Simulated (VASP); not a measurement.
# Sb (R-3m) in VASP: notebook

Sb is run at these levels: LDA; tasks: single point.

Program: VASP 6.6.1. These are calculated values, not measurements. Logs are shortened: lines on timing, memory, paths and dates and some standing lists are left out, and cuts for length are marked.

### 1 The cell of the first run

It takes space group R-3m (No. 166, trigonal). Conventional cell: a = 4.301 Å, b = 4.301 Å, c = 11.232 Å, α = 90.00°, β = 90.00°, γ = 120.00°. Within 3.8 Å of Sb (site symmetry 3m) lie 6 Sb at 2.90 to 3.34 Å.

### 2 Single point, LDA

INCAR reads:

```
SYSTEM = Sb
PREC = Accurate
ENCUT = 520
EDIFF = 1E-6
ISMEAR = 0
SIGMA = 0.1
LREAL = .FALSE.
LASPH = .TRUE.
NELM = 60
ALGO = Normal
ISIF = 2
LWAVE = .FALSE.
LCHARG = .FALSE.
NBANDS = 12
```

KPOINTS reads:

```
regular mesh
0
G
  6 6 6
  0 0 0
```

POSCAR reads:

```
Sb
1.0
    2.1506000000      1.2416494900      3.7440000000
   -2.1506000000      1.2416494900      3.7440000000
    0.0000000000     -2.4832989800      3.7440000000
Sb
2
Direct
    0.2336400000      0.2336400000      0.2336400000
    0.7663600000      0.7663600000      0.7663600000
```

Potentials or basis: VASP PAW LDA potentials, release 64 (Sb).

Command:

```sh
cat potpaw_LDA.64/Sb/POTCAR > POTCAR
mpirun -np 1 vasp_std > vasp.out
```

OUTCAR:

```text
SYSTEM = Sb
   PREC = Accurate
   ENCUT = 520
   EDIFF = 1E-6
   ISMEAR = 0
   LREAL = .FALSE.
   LASPH = .TRUE.
   NELM = 60
   ISIF = 2

 ion  position               nearest neighbor table
   1  0.234  0.234  0.234-   2 2.90   2 2.90   2 2.90   2 3.34   2 3.34   2 3.34
   2  0.766  0.766  0.766-   1 2.90   1 2.90   1 2.90   1 3.34   1 3.34   1 3.34

  LATTYP: Found a trigonal (rhomboedric) cell.
 ALAT       =     4.4926951617
 COS(alpha) =     0.5417152821

  Lattice vectors:

 A1 = (   2.1506000000,   1.2416494900,   3.7440000000)
 A2 = (  -2.1506000000,   1.2416494900,   3.7440000000)
 A3 = (   0.0000000000,  -2.4832989800,   3.7440000000)

Analysis of symmetry for initial positions (statically):
=====================================================================
 Subroutine PRICEL returns:
 Original cell was already a primitive cell.

 Routine SETGRP: Setting up the symmetry group for a
 trigonal (rhombohedral) supercell.

 Subroutine GETGRP returns: Found 12 space group operations
 (whereof 12 operations were pure point group operations)
 out of a pool of 12 trial point group operations.

The static configuration has the point symmetry D_3d.

Analysis of symmetry for dynamics (positions and initial velocities):
=====================================================================
 Subroutine PRICEL returns:
 Original cell was already a primitive cell.

 Routine SETGRP: Setting up the symmetry group for a
 trigonal (rhombohedral) supercell.

 Subroutine GETGRP returns: Found 12 space group operations
 (whereof 12 operations were pure point group operations)
 out of a pool of 12 trial point group operations.

The dynamic configuration has the point symmetry D_3d.

 Subroutine INISYM returns: Found 12 space group operations
 (whereof 12 operations are pure point group operations),
 and found     1 'primitive' translations

----------------------------------------------------------------------------------------

                                     Primitive cell

  volume of cell :      59.9854

  direct lattice vectors                    reciprocal lattice vectors
     2.150600000  1.241649490  3.744000000     0.232493258  0.134230045  0.089031339
    -2.150600000  1.241649490  3.744000000    -0.232493258  0.134230045  0.089031339
     0.000000000 -2.483298980  3.744000000     0.000000000 -0.268460090  0.089031339

  length of vectors
     4.492695162  4.492695162  4.492695163     0.282838115  0.282838115  0.282838115

  position of ions in fractional coordinates (direct lattice)
     0.233640000  0.233640000  0.233640000
     0.766360000  0.766360000  0.766360000

[... 83 lines left out ...]
   ISYM   =      2    0-nonsym 1-usesym 2-fastsym
   POTIM  = 0.5000    time-step for ionic-motion
   TEBEG  =    0.0;   TEEND  =   0.0 temperature during run
   PSTRESS=    0.0 pullay stress
   NELECT =      10.0000    total number of electrons
   NUPDOWN=      -1.0000    fix difference up-down
   EMIN   =  10.00;   EMAX   =-10.00  energy-range for DOS
   EFERMI =   0.00;   METHOD = LEGACY
   ISMEAR =     0;   SIGMA  =   0.10  broadening in eV -4-tet -1-fermi 0-gaus
   EFERMI_NEDOS =   21; number of points for ismear=-14 and -15
   IALGO  =     38    algorithm
   IMIX   =      4    mixing-type and parameters
     AMIX     =   0.40;   BMIX     =  1.00
     AMIX_MAG =   1.60;   BMIX_MAG =  1.00
  volume/ion in A,a.u.               =      29.99       202.40
  Fermi-wavevector in a.u.,A,eV,Ry     =   0.901003  1.702649 11.045297  0.811806
  Thomas-Fermi vector in A             =   2.024030
   LORBIT       =      0    0 simple, 1 ext, 2 COOP (PROOUT), +10 PAW based schemes
   GGA     = CA    functional components
   LHFCALC =     F    Hartree Fock is set to
   AEXX    =    0.0000 exact exchange contribution
   IVDW    =     0    specifies the selected vdW correction
   LEPSILON=     F    determine dielectric tensor
   LRPA    =     F    only Hartree local field effects (RPA)
 non-spin polarized calculation
 Gauss-broadening in eV      SIGMA  =   0.10
  energy-cutoff  :      520.00
  volume of cell :       59.99
 maximum number of plane-waves:      1626
 NGX is ok and might be reduce to    36

 number of electron      10.0000000 magnetization

 Free energy of the ion-electron system (eV)
  ---------------------------------------------------
  ext. energy  EPLUGINS =         0.00000000
  ---------------------------------------------------
  free energy    TOTEN  =        -9.63944932 eV

  energy without entropy =       -9.63751996  energy(sigma->0) =       -9.63848464

 E-fermi :   7.2573     XC(G=0):  -9.7483

 val. band max:        6.9911499004   @ k =   0.5000  -0.0000   0.0000
 cond. band min:       7.2665914787   @ k =   0.3333   0.1667   0.1667
 fundamental gap:      0.2754415783
 Fermi energy:         7.2572938011

 k-point     1 :       0.0000    0.0000    0.0000
  band No.  band energies     occupation
      1      -5.5603      2.00000
      2       2.3723      2.00000
      3       5.1648      2.00000
      4       5.4230      2.00000
      5       5.4230      2.00000
      6       9.3044      0.00000
      7       9.9157      0.00000
      8       9.9157      0.00000
      9      12.2920      0.00000
     10      12.2920      0.00000
     11      12.4505      0.00000
     12      13.7645      0.00000
[... 331 lines left out ...]
 k-point    24 :      -0.3333    0.5000    0.1667
  band No.  band energies     occupation
      1      -2.8866      2.00000
      2      -1.5157      2.00000
      3       1.8882      2.00000
      4       2.7882      2.00000
      5       5.3829      2.00000
      6       9.1525      0.00000
      7      10.4990      0.00000
      8      12.8610      0.00000
      9      13.1478      0.00000
     10      14.2355      0.00000
     11      16.8844      0.00000
     12      17.7639      0.00000

 [... further k-points ...]
[... 5 lines left out ...]
  --------------------------------------------------------------------------------------
  -------------------------------------------------------------------------------------
  Total       -0.1537463     -0.1537463     -0.2634060     -0.0000000      0.0000000      0.0000000
  in kB       -4.1064781     -4.1064781     -7.0354278     -0.0000000      0.0000000      0.0000000
  external PRESSURE =      -5.0827947 kB  Pullay stress =       0.0000000 kB

 VOLUME and BASIS-vectors are now :
 -----------------------------------------------------------------------------
  energy-cutoff  :      520.00
  volume of cell :       59.99
      direct lattice vectors                 reciprocal lattice vectors
     2.150600000  1.241649490  3.744000000     0.232493258  0.134230045  0.089031339
    -2.150600000  1.241649490  3.744000000    -0.232493258  0.134230045  0.089031339
     0.000000000 -2.483298980  3.744000000     0.000000000 -0.268460090  0.089031339

 POSITION                                       TOTAL-FORCE (eV/Angst)
 -----------------------------------------------------------------------------------
      0.00000      0.00000      2.62424         0.000000      0.000000      0.007821
      0.00000      0.00000      8.60776         0.000000      0.000000     -0.007821
 -----------------------------------------------------------------------------------
    total drift:                                0.000000     -0.000000      0.000000

  FREE ENERGIE OF THE ION-ELECTRON SYSTEM (eV)
  ---------------------------------------------------
  free  energy   TOTEN  =        -9.6394493159 eV

  energy  without entropy=       -9.6375199645  energy(sigma->0) =       -9.63848464
```

Run time: 8.7 s. Hardware: 1 thread of AMD EPYC 9R45 (Zen 5), shared host; peak memory 0.14 GiB.

What came out:

- Free energy: -9.6394 eV
- Pressure: -0.5 GPa
- Largest force: 0.008 eV/Å
- Band gap on the k mesh: zero (bands 5 and 6 overlap by 0.28 eV)

Forces in eV/Å, atoms in the order of the input:
```
Sb   0.000  0.000  0.008
Sb   0.000  0.000 -0.008
```

Stress tensor (GPa, compression positive):
```
-0.41  0.00  0.00
 0.00 -0.41  0.00
 0.00  0.00 -0.70
```

Caveat: spin-orbit coupling is left out, which moves the levels of the heavy elements.

### 3 Single point, LDA

This run uses another cell than the first one, of 29.26 Å³/atom.

INCAR reads:

```
  PREC = Accurate
  ENCUT = 520
  EDIFF = 1E-6
  ISMEAR = 0
  SIGMA = 0.1
  LREAL = False
  LASPH = True
  NELM = 60
  ALGO = Normal
  ISIF = 2
  LWAVE = False
  LCHARG = False
  GGA = CA
  NBANDS = 12
```

KPOINTS reads:

```
regular mesh
0
Gamma
  9 9 9
```

POSCAR reads:

```
Sb
1.0
    2.1470233946      1.2395845348      3.6645496217
   -2.1470233946      1.2395845348      3.6645496217
    0.0000000000     -2.4791690696      3.6645496217
Sb
2
Direct
    0.2355262091      0.2355262091      0.2355262091
    0.7644737909      0.7644737909      0.7644737909
```

Potentials or basis: VASP PAW LDA potentials, release 64 (Sb).

Command:

```sh
cat potpaw_LDA.64/Sb/POTCAR > POTCAR
mpirun -np 1 vasp_std > vasp.out
```

OUTCAR:

```text
PREC = Accurate
   ENCUT = 520
   EDIFF = 1E-6
   ISMEAR = 0
   LREAL = False
   LASPH = True
   NELM = 60
   ISIF = 2
   GGA = CA

 ion  position               nearest neighbor table
   1  0.236  0.236  0.236-   2 2.90   2 2.90   2 2.90   2 3.28   2 3.28   2 3.28
   2  0.764  0.764  0.764-   1 2.90   1 2.90   1 2.90   1 3.28   1 3.28   1 3.28

  LATTYP: Found a trigonal (rhomboedric) cell.
 ALAT       =     4.4243873255
 COS(alpha) =     0.5290256343

  Lattice vectors:

 A1 = (   2.1470233946,   1.2395845348,   3.6645496217)
[... 539 lines left out ...]
      8      12.9498      0.00000
      9      14.2313      0.00000
     10      16.0441      0.00000
     11      17.2965      0.00000
     12      18.3501      0.00000

 [... further k-points ...]
[... 5 lines left out ...]
  --------------------------------------------------------------------------------------
  -------------------------------------------------------------------------------------
  Total        0.1124238      0.1124238      0.0784084      0.0000000      0.0000000      0.0000000
  in kB        3.0781100      3.0781100      2.1467829      0.0000000      0.0000000      0.0000000
  external PRESSURE =       2.7676676 kB  Pullay stress =       0.0000000 kB

 VOLUME and BASIS-vectors are now :
 -----------------------------------------------------------------------------
  energy-cutoff  :      520.00
  volume of cell :       58.52
      direct lattice vectors                 reciprocal lattice vectors
     2.147023395  1.239584535  3.664549622     0.232880555  0.134453651  0.090961610
    -2.147023395  1.239584535  3.664549622    -0.232880555  0.134453651  0.090961610
     0.000000000 -2.479169070  3.664549622     0.000000000 -0.268907302  0.090961610

 POSITION                                       TOTAL-FORCE (eV/Angst)
 -----------------------------------------------------------------------------------
      0.00000      0.00000      2.58929         0.000000      0.000000      0.064394
      0.00000      0.00000      8.40436         0.000000     -0.000000     -0.064394
 -----------------------------------------------------------------------------------
    total drift:                               -0.000000      0.000000     -0.000000

  FREE ENERGIE OF THE ION-ELECTRON SYSTEM (eV)
  ---------------------------------------------------
  free  energy   TOTEN  =        -9.6328557768 eV

  energy  without entropy=       -9.6313133359  energy(sigma->0) =       -9.63208456
```

OSZICAR:

```text
N       E                     dE             d eps       ncg     rms          rms(c)
DAV:   1     0.365873638457E+02    0.36587E+02   -0.35552E+03  2040   0.657E+02
DAV:   2    -0.756108536180E+01   -0.44148E+02   -0.42684E+02  2704   0.110E+02
DAV:   3    -0.963929236743E+01   -0.20782E+01   -0.20587E+01  2492   0.268E+01
DAV:   4    -0.965753682895E+01   -0.18244E-01   -0.18232E-01  2428   0.303E+00
DAV:   5    -0.965776334873E+01   -0.22652E-03   -0.22652E-03  2496   0.370E-01    0.324E+00
DAV:   6    -0.964179424868E+01    0.15969E-01   -0.34173E-03  2432   0.295E-01    0.193E+00
DAV:   7    -0.963283820416E+01    0.89560E-02   -0.73505E-03  2340   0.427E-01    0.539E-02
DAV:   8    -0.963285249199E+01   -0.14288E-04   -0.20116E-04  2396   0.944E-02    0.163E-02
DAV:   9    -0.963285605917E+01   -0.35672E-05   -0.12024E-05  2472   0.200E-02    0.597E-03
DAV:  10    -0.963285577680E+01    0.28237E-06   -0.11384E-06  1664   0.576E-03
   1 F= -.96328558E+01 E0= -.96320846E+01  d E =-.154244E-02
```

stdout:

```text
POSCAR found type information on POSCAR Sb
 POSCAR found :  1 types and       2 ions
 scaLAPACK will be used
 LDA part: xc-table for (Slater(with rela. corr.)+CA(PZ))
 , standard interpolation
 POSCAR, INCAR and KPOINTS ok, starting setup
 FFT: planning ... GRIDC
 FFT: planning ... GRID_SOFT
 FFT: planning ... GRID
 WAVECAR not read
 entering main loop
```

Run time: 22 s. Hardware: 1 thread of AMD EPYC 9R45 (Zen 5), shared host; peak memory 0.16 GiB.

What came out:

```
Free energy   : -9.6329 eV
Pressure      : 0.3 GPa
Largest force : 0.064 eV/Å
```

Forces on the atoms (eV/Å):
```
Sb   0.000  0.000  0.064
Sb   0.000  0.000 -0.064
```

Caveat: spin-orbit coupling is left out, which moves the levels of the heavy elements.

The gap in the log of VASP goes by the Fermi energy; the results here count the filled bands.